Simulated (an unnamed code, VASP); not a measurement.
# One calculation of CaO, two programs

```
Ca O
1.0
    -0.10187    2.58462    2.58462
     2.58462   -0.10187    2.58462
     2.58462    2.58462   -0.10187
Ca O
1 1
Direct
  0.99651 0.99651 0.99651
  0.25349 0.25349 0.25349
```

Change from the starting cell: epitaxial_111 strain +3.1%.

Alike in both runs: task single point; functional PBE; k mesh 8 × 8 × 8; occupations fermi-dirac, width 0.02 eV; no spin polarisation.

|  | VASP | unnamed code |
| --- | --- | --- |
| version | VASP 6.6.1 | unnamed code |
| potentials or method | VASP PAW PBE potentials, release 64 (Ca_sv, O) | plane waves, PAW |
| plane-wave cutoff (eV) | 600 | 420 |
| valence electrons in the cell | 16 | 16 |

```csv
,VASP,unnamed code,unnamed code less VASP
gap on the k mesh at the Fermi level (eV),3.18,3.18,+0.006
pressure (GPa),-0.9,-1.2,-0.34
"traceless stress, the component that is largest in VASP (GPa)",1.31,1.30,-0.010
rms of the force components (eV/Å),0.004,0.002,-0.0023
```

Atom by atom the forces differ by 0.006 eV/Å (rms over components).
